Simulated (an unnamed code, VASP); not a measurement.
**LaHg3N2 in VASP and in the unnamed code**

File INCAR:

```
  PREC = Accurate
  ENCUT = 700
  EDIFF = 1E-7
  ISMEAR = 0
  SIGMA = 0.1
  LREAL = False
  LASPH = True
  NELM = 200
  ALGO = Normal
  ISIF = 3
  LWAVE = False
  LCHARG = False
  GGA = PE
  IBRION = 2
  NSW = 90
  EDIFFG = -0.04
  GGA_COMPAT = False
  NELMIN = 4
  LMAXMIX = 6
```

The input KPOINTS:

```
Automatic mesh
0
Gamma
  6 6 2
```

Contents of POSCAR:

```
LaHg3N2
1.0
    3.7031794800      0.0000000000      0.0000000000
    0.0000000000      3.7031794800      0.0000000000
    0.0000000000      0.0000000000      8.3056853800
La Hg N
1 3 2
Direct
    0.5000000000      0.5000000000      0.0000000000
    0.5000000000      0.0000000000      0.3861632900
    0.0000000000      0.5000000000      0.6138367100
    0.0000000000      0.0000000000      0.0000000000
    0.5000000000      0.0000000000      0.7344790700
    0.0000000000      0.5000000000      0.2655209300
```

Input for the unnamed code:

```yaml
crystal:
  lattice:
    - [3.70317948, 0.0, 0.0]
    - [0.0, 3.70317948, 0.0]
    - [0.0, 0.0, 8.30568538]
  atoms:
    - { symbol: La, position: [0.5, 0.5, 0.0] }
    - { symbol: Hg, position: [0.5, 0.0, 0.38616329] }
    - { symbol: Hg, position: [0.0, 0.5, 0.61383671] }
    - { symbol: Hg, position: [0.0, 0.0, 0.0] }
    - { symbol: "N", position: [0.5, 0.0, 0.73447907] }
    - { symbol: "N", position: [0.0, 0.5, 0.26552093] }
basis:
  ecutwfc: 420
kpoints:
  mp_grid: { grid: [6, 6, 2] }
hamiltonian:
  xc: pbe
scf:
  occupations: { method: gaussian, width: 0.1 }
  lower_state_search: "off"
output:
  forces: true
  stress: true
  eigenvalues: true
relax:
  adjacent_minimum: "off"
  f_tol: 0.04
  max_steps: 70
  cell: { stress_tol: 0.4 }
```

Change from the starting cell: species swapped into the Hf2SiAs3 type (P-4m2, No. 115).

Alike in both runs: task relaxation of cell and atoms; functional PBE; k mesh 6 × 6 × 2; occupations gaussian, width 0.1 eV; no spin polarisation.

|  | VASP | unnamed code |
| --- | --- | --- |
| version | VASP 6.6.1 | unnamed code |
| potentials or method | VASP PAW PBE potentials, release 64 (La, Hg_sv_GW, N) | scalar-relativistic, plane waves, PAW |
| plane-wave cutoff (eV) | 700 | 420 |
| valence electrons in the cell | 81 | 81 |

|  | VASP | unnamed code | unnamed code less VASP |
| --- | --- | --- | --- |
| gap on the k mesh at the Fermi level, each at its own relaxed structure (eV) | none | none | - |
| relaxed volume (Å³/atom) | 20.08 | 24.63 | +4.550 |
| relaxed length of the cell vector where the two differ most in proportion (Å) | 4.871 | 7.201 | +2.3302 |

A gap of «none» marks a metal or a gap that the smearing closes. One of these differences is far larger than is usual between the two programs; its cause wasn't traced.

The k mesh is coarse, so the values compare programs but aren't converged. Spin-orbit coupling is off throughout.

How long it took:

- unnamed code: 238 s of wall time on 1 thread of an Arm Neoverse V2, started by `dft run input.yaml --threads 1 --pin off --max-ram 2560MiB --backend cpu --events-out ev --progress --plain --runs-dir out`.

Each run was timed once on a host shared with other jobs, which can slow it. The unnamed code's time covers its whole relaxation, of 20 steps. The unnamed code was a development build.
